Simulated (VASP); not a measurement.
Runs of VASP 6.6.1 on SnSe. The structure is that of space group Pm-3m (No. 221), or close to it. The cells are those of the table. 

```tsv
task	cell	k mesh	smearing	gap on the mesh (eV)	pressure (GPa)
single point	a = 3.185 Å, 2 atoms	14 × 14 × 14	fermi-dirac 0.1 eV	none	(a)
relaxation of cell and atoms	relaxed to 50.1 GPa from a = 3.190 Å, 2 atoms	14 × 14 × 14	fermi-dirac 0.1 eV	none	50.1
relaxation of cell and atoms	relaxed to 50.1 GPa from a = 3.182 Å, 2 atoms	6 × 6 × 6	gaussian 0.1 eV	none	50.1
single point	a = 3.190 Å, 2 atoms	6 × 6 × 6	gaussian 0.1 eV	none	50.5
```

Alike in all rows: level PBEsol; potentials or basis VASP PAW PBE potentials, release 64 (Sn_d, Se); no spin polarisation; cutoff (eV) 500.

**Question.** Fill in the values left out.

**Answer.** (a) 50.4.

Caveats: the PAW data sets were made with another functional, which shifts forces and pressure a little; spin-orbit coupling is left out, which moves the levels of the heavy elements; the cell stands under pressure (at least some runs); the cell is relaxed towards a set pressure, so the run minimises the enthalpy, not the energy (at least some runs).

A k mesh can miss the band edges, and the runs leave out spin-orbit coupling on Se, Sn.

A gap of «none» marks levels without a gap at the run's occupations.

Wall times with 2 atoms in the input: PBEsol single point (2 runs), 6.5 to 40 s each; PBEsol cell relaxation (2 runs), 17 to 53 s each. They ran on one MPI rank of Intel Xeon Platinum 8259CL (Skylake/Cascade Lake). Launch command: `mpirun -np 1 vasp_std > vasp.out`. This isn't a like-for-like benchmark. The hosts were shared with other jobs, which can slow a run.
